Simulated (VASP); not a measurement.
# Si11N16 (a cell with a defect) in VASP: further runs

Runs on Si11N16 (a cell with a defect). Level: PBE. Tasks: single point.

Program: VASP 6.6.1. These are calculated values, not measurements. Logs are shortened: lines on timing, memory, paths and dates and some standing lists are left out, and cuts for length are marked.

### Step 1. The cell of the first run

The cell holds a defect, 27 atoms: a = 7.664 Å, b = 7.664 Å, c = 5.853 Å, α = 90.00°, β = 90.00°, γ = 120.00°.

### Step 2. Single point, PBE

INCAR reads:

```
ALGO     = Normal         # electronic algorithm
EDIFF    = 1E-6           # SCF threshold, eV
ENCUT    = 520            # plane-wave cutoff, eV
GGA      = PE             # functional
GGA_COMPAT= F            
ISIF     = 2              # what is computed and relaxed
ISMEAR   = -1             # smearing method
LASPH    = T              # aspherical terms in the spheres
LCHARG   = F              # write CHGCAR
LREAL    = F              # projectors in reciprocal space
LWAVE    = F              # write WAVECAR
NBANDS   = 81             # bands
NELECT   = 128.0        
NELM     = 120            # most SCF steps
PREC     = Accurate       # precision mode
SIGMA    = 0.01           # smearing width, eV
```

KPOINTS reads:

```
Automatic mesh
0
Gamma
  1 1 1
  0.25 0.25 0.25
```

POSCAR reads:

```
Si11N16
1.0
    7.6639217100      0.0000000000      0.0000000000
   -3.8319608600      6.6371509000      0.0000000000
    0.0000000000      0.0000000000      5.8525451500
Si N
11 16
Direct
    0.2330415684      0.8307453356      0.3803442085
    0.3970094167      0.2349990260      0.1264281223
    0.8223447776      0.5897654843      0.1251318305
    0.1825822398      0.3975185490      0.3709267906
    0.5883889951      0.7648027902      0.3739887413
    0.7650410762      0.1771568420      0.1243821584
    0.2336553009      0.8315094046      0.8667877702
    0.8237297288      0.5874234673      0.6259581141
    0.1826253926      0.3985428803      0.8752783430
    0.5878551537      0.7635909921      0.8727756390
    0.7715443372      0.1834505090      0.6257838664
    0.3310827082      0.6646431863      0.3663332705
    0.6633787368      0.3322303862      0.1286225432
    0.9670814667      0.6757373289      0.3698381432
    0.3040141720      0.9685665529      0.1240479460
    0.6737160662      0.7052843313      0.1237950314
    0.3318213038      0.3037511465      0.3647444137
    0.0232629980      0.3372286835      0.1224407567
    0.7032954034      0.0287787502      0.3735364933
    0.3311147824      0.6651273136      0.8757359996
    0.6906677110      0.3428276521      0.6320476659
    0.9680286269      0.6782540099      0.8810496735
    0.2932414913      0.9526013408      0.6234642914
    0.6758528276      0.7079088816      0.6232175799
    0.3350215284      0.3092188055      0.8898907609
    0.0374701996      0.3239727666      0.6231027516
    0.7025438957      0.0275735716      0.8756169984
```

Potentials or basis: VASP PAW PBE potentials, release 64 (Si, N).

Launch:

```sh
cat potpaw_PBE.64/Si/POTCAR potpaw_PBE.64/N/POTCAR > POTCAR
mpirun -np 1 vasp_std > vasp.out
```

OUTCAR:

```text
EDIFF = 1E-6
   ENCUT = 520
   GGA = PE
   ISIF = 2
   ISMEAR = -1
   LASPH = T
   LREAL = F
   NELECT = 128.0
   NELM = 120
   PREC = Accurate

 ion  position               nearest neighbor table
   1  0.233  0.831  0.380-  23 1.64  15 1.76  14 1.77  12 1.77   7 2.85   7 3.01   5 3.01   2 3.08
                             8 3.09   3 3.12   4 3.15
   2  0.397  0.235  0.126-  17 1.65  25 1.65  13 1.79  15 1.80   4 2.89   9 2.91   3 3.03   6 3.07
                             1 3.08   7 3.09
   3  0.822  0.590  0.125-  13 1.73  14 1.73  22 1.73  16 1.76   8 2.92   8 2.93   6 2.97   2 3.03
                             5 3.09  10 3.10   1 3.12   7 3.13
   4  0.183  0.398  0.371-  17 1.63  26 1.76  12 1.78  18 1.80   2 2.89   9 2.90   9 2.95   5 2.97
                            11 3.11   6 3.13   1 3.15
   5  0.588  0.765  0.374-  12 1.72  24 1.75  16 1.75  19 1.76  10 2.92  10 2.93   4 2.97   1 3.01
                             3 3.09   6 3.11   8 3.12
   6  0.765  0.177  0.124-  13 1.72  18 1.73  19 1.76  27 1.76  11 2.92  11 2.93   3 2.97   2 3.07
                             5 3.11  10 3.12   4 3.13   9 3.13
   7  0.234  0.832  0.867-  23 1.64  15 1.76  20 1.77  22 1.77   1 2.85   1 3.01  10 3.01   8 3.08
                             2 3.09   3 3.13   9 3.14
   8  0.824  0.587  0.626-  21 1.63  22 1.78  14 1.78  24 1.78  11 2.92   3 2.92   3 2.93   7 3.08
                             1 3.09  10 3.10   5 3.12
   9  0.183  0.399  0.875-  25 1.62  26 1.76  20 1.77  18 1.80   4 2.90   2 2.91   4 2.95  10 2.96
[... 7 lines left out ...]
  14  0.967  0.676  0.370-   3 1.73   1 1.77   8 1.78
  15  0.304  0.969  0.124-   1 1.76   7 1.76   2 1.80
  16  0.674  0.705  0.124-   5 1.75  10 1.76   3 1.76
  17  0.332  0.304  0.365-   4 1.63   2 1.65
  18  0.023  0.337  0.122-   6 1.73   9 1.80   4 1.80
  19  0.703  0.029  0.374-   5 1.76   6 1.76  11 1.80
  20  0.331  0.665  0.876-  10 1.72   7 1.77   9 1.77
  21  0.691  0.343  0.632-  11 1.62   8 1.63
  22  0.968  0.678  0.881-   3 1.73   7 1.77   8 1.78
  23  0.293  0.953  0.623-   7 1.64   1 1.64
  24  0.676  0.708  0.623-  10 1.75   5 1.75   8 1.78
  25  0.335  0.309  0.890-   9 1.62   2 1.65
  26  0.037  0.324  0.623-   4 1.76   9 1.76  11 1.77
  27  0.703  0.028  0.876-  10 1.76   6 1.76  11 1.79

  LATTYP: Found a hexagonal cell.
 ALAT       =     7.6639217100
 C/A-ratio  =     0.7636488695

  Lattice vectors:

 A1 = (   7.6639217100,   0.0000000000,   0.0000000000)
 A2 = (  -3.8319608600,   6.6371509000,   0.0000000000)
 A3 = (   0.0000000000,   0.0000000000,   5.8525451500)

Analysis of symmetry for initial positions (statically):
=====================================================================
 Subroutine PRICEL returns:
 Original cell was already a primitive cell.

 Routine SETGRP: Setting up the symmetry group for a
 hexagonal supercell.

 Subroutine GETGRP returns: Found  1 space group operations
 (whereof  1 operations were pure point group operations)
 out of a pool of 24 trial point group operations.

The static configuration has the point symmetry C_1 .

Analysis of symmetry for dynamics (positions and initial velocities):
=====================================================================
 Subroutine PRICEL returns:
 Original cell was already a primitive cell.

 Routine SETGRP: Setting up the symmetry group for a
 hexagonal supercell.

 Subroutine GETGRP returns: Found  1 space group operations
 (whereof  1 operations were pure point group operations)
 out of a pool of 24 trial point group operations.

The dynamic configuration has the point symmetry C_1 .

 Subroutine INISYM returns: Found  1 space group operations
 (whereof  1 operations are pure point group operations),
 and found     1 'primitive' translations

----------------------------------------------------------------------------------------

                                     Primitive cell

  volume of cell :     297.6991

  direct lattice vectors                    reciprocal lattice vectors
     7.663921710  0.000000000  0.000000000     0.130481500  0.075333529  0.000000000
    -3.831960860  6.637150900  0.000000000     0.000000000  0.150667058  0.000000000
     0.000000000  0.000000000  5.852545150     0.000000000  0.000000000  0.170865833

  length of vectors
     7.663921710  7.663921718  5.852545150     0.150667058  0.150667058  0.170865833

  position of ions in fractional coordinates (direct lattice)
     0.233041568  0.830745336  0.380344208
     0.397009417  0.234999026  0.126428122
     0.822344778  0.589765484  0.125131831
     0.182582240  0.397518549  0.370926791
     0.588388995  0.764802790  0.373988741
     0.765041076  0.177156842  0.124382158
[... 19 lines left out ...]
     0.037470200  0.323972767  0.623102752
     0.702543896  0.027573572  0.875616998

  ion indices of the primitive-cell ions
   primitive index   ion index
                 1           1
                 2           2
                 3           3
                 4           4
                 5           5
                 6           6
[... 19 lines left out ...]
                26          26
                27          27

----------------------------------------------------------------------------------------

 KPOINTS: Automatic mesh

Automatic generation of k-mesh.
 Grid dimensions read from file:
 generate k-points for:    1    1    1

 Generating k-lattice:

  Cartesian coordinates                     Fractional coordinates (reciprocal lattice)
     0.130481500  0.075333529  0.000000000     1.000000000 -0.000000000  0.000000000
     0.000000000  0.150667058  0.000000000     0.000000000  1.000000000  0.000000000
     0.000000000  0.000000000  0.170865833     0.000000000  0.000000000  1.000000000

  Length of vectors
     0.150667058  0.150667058  0.170865833

  Shift w.r.t. Gamma in fractional coordinates (k-lattice)
     0.250000000  0.250000000  0.250000000

 Subroutine IBZKPT returns following result:
 ===========================================

 Found      6 irreducible k-points:

 Following reciprocal coordinates:
            Coordinates               Weight
  0.250000  0.250000  0.250000      2.000000
 -0.250000  0.500000  0.250000      2.000000
  0.500000  0.250000  0.250000      2.000000
 -0.250000 -0.250000  0.250000      2.000000
  0.250000  0.500000  0.250000      2.000000
  0.500000 -0.250000  0.250000      2.000000
   k-points           NKPTS =      6   k-points in BZ     NKDIM =      6   number of bands    NBANDS=     81
   number of dos      NEDOS =    301   number of ions     NIONS =     27
   total plane-waves  NPLWV = 172800
   dimension x,y,z NGX =    60 NGY =   60 NGZ =   48
   dimension x,y,z NGXF=   120 NGYF=  120 NGZF=   96
   ions per type =              11  16
   NGX,Y,Z   is equivalent  to a cutoff of  13.02, 13.02, 13.63 a.u.
   NGXF,Y,Z  is equivalent  to a cutoff of  26.03, 26.03, 27.27 a.u.
 SYSTEM =  unknown system
   PREC   = accura    normal or accurate (medium, high low for compatibility)
   ISTART =      0    job   : 0-new  1-cont  2-samecut
   ICHARG =      2    charge: 1-file 2-atom 10-const
   ISPIN  =      1    spin polarized calculation?
   LNONCOLLINEAR =      F non collinear calculations
   LSORBIT =      F    spin-orbit coupling
   LASPH  =      T    aspherical Exc in radial PAW
   ENCUT  =  520.0 eV  38.22 Ry    6.18 a.u.  14.25 14.25 10.88*2*pi/ulx,y,z
   NELM   =    120;   NELMIN=  2; NELMDL= -5     # of ELM steps
   EDIFF  = 0.1E-05   stopping-criterion for ELM
   LREAL  =      F    real-space projection
   EDIFFG = 0.1E-04   stopping-criterion for IOM
   NSW    =      0    number of steps for IOM
   IBRION =     -1    ionic relax: 0-MD 1-quasi-New 2-CG
   NFREE  =      0    steps in history (QN), initial steepest desc. (CG)
   ISIF   =      2    stress and relaxation
   ISYM   =      2    0-nonsym 1-usesym 2-fastsym
   POTIM  = 0.5000    time-step for ionic-motion
   TEBEG  =    0.0;   TEEND  =   0.0 temperature during run
   PSTRESS=    0.0 pullay stress
   NELECT =     128.0000    total number of electrons
   NUPDOWN=      -1.0000    fix difference up-down
   EMIN   =  10.00;   EMAX   =-10.00  energy-range for DOS
   EFERMI =   0.00;   METHOD = LEGACY
   ISMEAR =    -1;   SIGMA  =   0.01  broadening in eV -4-tet -1-fermi 0-gaus
   EFERMI_NEDOS =   21; number of points for ismear=-14 and -15
   IALGO  =     38    algorithm
   IMIX   =      4    mixing-type and parameters
     AMIX     =   0.40;   BMIX     =  1.00
     AMIX_MAG =   1.60;   BMIX_MAG =  1.00
  volume/ion in A,a.u.               =      11.03        74.41
  Fermi-wavevector in a.u.,A,eV,Ry     =   1.235622  2.334987 20.772856  1.526762
  Thomas-Fermi vector in A             =   2.370264
   LORBIT       =      0    0 simple, 1 ext, 2 COOP (PROOUT), +10 PAW based schemes
   GGA     = PE    functional components
   LHFCALC =     F    Hartree Fock is set to
   AEXX    =    0.0000 exact exchange contribution
   IVDW    =     0    specifies the selected vdW correction
   LEPSILON=     F    determine dielectric tensor
   LRPA    =     F    only Hartree local field effects (RPA)
 non-spin polarized calculation
  energy-cutoff  :      520.00
  volume of cell :      297.70
 maximum number of plane-waves:      8005
 NGX is ok and might be reduce to    60
   NGX = 29   NGY = 29   NGZ = 21

 number of electron     127.9999993 magnetization

 Free energy of the ion-electron system (eV)
  ---------------------------------------------------
  ext. energy  EPLUGINS =         0.00000000
  ---------------------------------------------------
  free energy    TOTEN  =      -188.44598429 eV

  energy without entropy =     -188.44598429  energy(sigma->0) =     -188.44598429

 E-fermi :   6.9914     XC(G=0): -10.6731

 val. band max:        6.7293490811   @ k =   0.5000  -0.2500   0.2500
 cond. band min:      10.3937417734   @ k =  -0.2500   0.5000   0.2500
 fundamental gap:      3.6643926923
 Fermi energy:         6.9914213575

 k-point     1 :       0.2500    0.2500    0.2500
  band No.  band energies     occupation
      1     -12.0037      2.00000
      2     -11.4564      2.00000
      3     -10.9569      2.00000
      4     -10.7183      2.00000
      5     -10.2969      2.00000
      6     -10.1247      2.00000
[... 463 lines left out ...]
     75      12.2151      0.00000
     76      12.3533      0.00000
 [bands above 76 left out]

------------------------ aborting loop because EDIFF is reached ----------------------------------------

  FORCE on cell =-STRESS in cart. coord.  units (eV):
  Direction    XX          YY          ZZ          XY          YZ          ZX
  --------------------------------------------------------------------------------------
  -------------------------------------------------------------------------------------
  Total       50.4709202     43.5453181     42.9556668     -2.1878585     -0.0449858     -0.0831590
  in kB      271.6278406    234.3551628    231.1817375    -11.7747660     -0.2421078     -0.4475508
  external PRESSURE =     245.7215803 kB  Pullay stress =       0.0000000 kB

 VOLUME and BASIS-vectors are now :
 -----------------------------------------------------------------------------
  energy-cutoff  :      520.00
  volume of cell :      297.70
      direct lattice vectors                 reciprocal lattice vectors
     7.663921710  0.000000000  0.000000000     0.130481500  0.075333529  0.000000000
    -3.831960860  6.637150900  0.000000000     0.000000000  0.150667058  0.000000000
     0.000000000  0.000000000  5.852545150     0.000000000  0.000000000  0.170865833

 POSITION                                       TOTAL-FORCE (eV/Angst)
 -----------------------------------------------------------------------------------
     -1.39737      5.51378      2.22598        -0.065934     -0.094821     -0.007869
      2.14214      1.55972      0.73993        -0.039108      0.109477     -0.034119
      4.04243      3.91436      0.73234         0.000399     -0.044960      0.006305
     -0.12398      2.63839      2.17087        -0.018358      0.016104      0.006887
      1.57867      5.07611      2.18879         0.037268     -0.091237      0.014020
      5.18436      1.17582      0.72795         0.087106      0.118396     -0.005029
[... 19 lines left out ...]
     -0.95428      2.15026      3.64674        -0.080048     -0.088583      0.047998
      5.27858      0.18301      5.12459        -0.007089      0.103343      0.021275
 -----------------------------------------------------------------------------------
    total drift:                                0.000013      0.000132     -0.000250

  FREE ENERGIE OF THE ION-ELECTRON SYSTEM (eV)
  ---------------------------------------------------
  free  energy   TOTEN  =      -188.4459842853 eV

  energy  without entropy=     -188.4459842853  energy(sigma->0) =     -188.44598429
```

It took 7 min on 1 thread of AMD EPYC 7R43 (Zen 3), shared host; peak memory 0.42 GiB.

Results:

```
Free energy   : -188.4460 eV
Largest force : 0.179 eV/Å
```

Forces in eV/Å, atoms in the order of the input:
```
Si  -0.066 -0.095 -0.008
Si  -0.039  0.109 -0.034
Si   0.000 -0.045  0.006
Si  -0.018  0.016  0.007
Si   0.037 -0.091  0.014
Si   0.087  0.118 -0.005
Si  -0.074 -0.069  0.085
Si  -0.009 -0.021 -0.039
Si  -0.010  0.021 -0.025
Si   0.045 -0.085  0.017
Si   0.092  0.051 -0.068
N   -0.011 -0.012  0.071
N    0.058  0.001 -0.058
N    0.092  0.129  0.078
N    0.010 -0.109 -0.022
N   -0.016  0.008  0.031
N   -0.015  0.035 -0.113
N   -0.116 -0.100  0.093
N   -0.034  0.064  0.016
N   -0.053 -0.001  0.088
N   -0.012  0.034 -0.109
N    0.055  0.052 -0.136
N    0.033  0.039 -0.028
N   -0.021  0.005  0.046
N    0.074 -0.069  0.022
N   -0.080 -0.089  0.048
N   -0.007  0.103  0.021
```

Levels at points of the mesh, in eV from the Fermi level:
```
           k point  band 62  band 63  band 64  band 65  band 66  band 67
(0.25, 0.25, 0.25)    -1.16    -0.95    -0.34     3.52     3.71     3.87
```

Caveat: the cell carries a net charge on a neutralising background, which shifts energy and pressure; the cell is charged against a uniform background, so pressure and absolute levels hang on convention.

[end of part 1 of 3]
